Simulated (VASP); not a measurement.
Here is a VASP 6.6.1 calculation.

INCAR

```
ALGO = Normal
EDIFF = 1E-6
ENCUT = 600
GGA = PE
GGA_COMPAT = F
ISIF = 2
ISMEAR = -1
LASPH = T
LCHARG = F
LREAL = F
LWAVE = F
NBANDS = 16
NELM = 120
PREC = Accurate
SIGMA = 0.05
```

KPOINTS

```
k-points
0
Gamma
  7 7 7
```

The input POSCAR:

```
MnO
1.0
    0.0000000000      2.2224000000      2.2224000000
    2.2224000000      0.0000000000      2.2224000000
    2.2224000000      2.2224000000      0.0000000000
Mn O
1 1
Direct
    0.0000000000      0.0000000000      0.0000000000
    0.5000000000      0.5000000000      0.5000000000
```

Potentials or basis: VASP PAW PBE potentials, release 64 (Mn_pv, O).

Launch:

```sh
$ cat potpaw_PBE.64/Mn_pv/POTCAR potpaw_PBE.64/O/POTCAR > POTCAR
$ mpirun -np 1 vasp_std > vasp.out
```

(1) What does it give for the pressure?

Answers

(1) -33.5 GPa.

Caveat: an odd number of electrons without spin polarisation forces a metal; a magnetic or distorted state may lie lower; the run has no spin polarisation.

The PBE single point behind this (2 atoms in its input) took 12 s on one MPI rank of Intel Xeon 6975P-C. The host was shared with other jobs, which can slow a run.
